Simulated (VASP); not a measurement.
Wanted: the native input for a VASP 6.6.1 run.

```
Task                   : single point
Functional             : PBEsol
Dispersion             : D3(BJ)
Potentials or basis    : VASP PAW PBE potentials, release 64 (S, Mo_sv)
Cutoff                 : 520 eV
k mesh                 : 6 × 6 × 1
Occupations            : gaussian, width 0.04 eV
Spin                   : no spin polarisation
Dipole correction      : yes
Further INCAR settings : ALGO = Normal; EDIFF = 1e-07; NBANDS = 64
```

The structure of MoS2 (v_r2.a) lies in POSCAR:

```
MoS2
1.0
    6.1640628806      0.0000000000      0.0000000000
   -3.0820314403      5.3382350841      0.0000000000
    0.0000000000      0.0000000000     22.7200000000
S Mo
8 4
Direct
    0.3333330000      0.1666670000      0.3317126884
    0.3324803510      0.6653866421      0.3316765728
    0.8326461392      0.1668171674      0.3317109285
    0.8335565738      0.6676132481      0.3316322098
    0.3343873251      0.1667948266      0.4707075512
    0.3317538049      0.6638360369      0.4704784795
    0.8322730794      0.1666975893      0.4707883527
    0.8346634540      0.6696103403      0.4696950799
    0.1657291719      0.3319129681      0.4011275599
    0.1674614421      0.8336132799      0.4009997799
    0.6670796148      0.3343001668      0.4011167977
    0.6657071203      0.8336030977      0.4010185805
```

These files were run (other wordings do the same):

INCAR

```
SYSTEM = MoS2
ALGO = Normal
DIPOL = 0.5 0.5 0.401
EDIFF = 1E-7
ENCUT = 520
GGA = PS
IDIPOL = 3
ISIF = 2
ISMEAR = 0
IVDW = 12
LASPH = .True.
LCHARG = .False.
LDIPOL = .True.
LREAL = .False.
LWAVE = .False.
NBANDS = 64
NELM = 100
PREC = Accurate
SIGMA = 0.04
```

KPOINTS

```
k-points
0
Gamma
  6 6 1
  0 0 0
```

Potentials or basis: VASP PAW PBE potentials, release 64 (S, Mo_sv).

The run is started by

```bash
$ cat potpaw_PBE.64/S/POTCAR potpaw_PBE.64/Mo_sv/POTCAR > POTCAR
$ mpirun -np 1 vasp_std > vasp.out
```

Results of the run:

```yaml
Largest_force: 0.261 eV/Å
Band_gap_on_the_k_mesh: 1.86 eV
Dispersion_energy_per_atom: -0.256 eV
```

Caveat: the PAW data sets were made with another functional, which shifts forces and pressure a little.

Wall time 39 min on 1 thread of Intel(R) Xeon(R) Platinum 8259CL CPU @ 2.50GHz (Skylake/Cascade Lake), with other jobs on the host, peak memory 1.2 GiB.
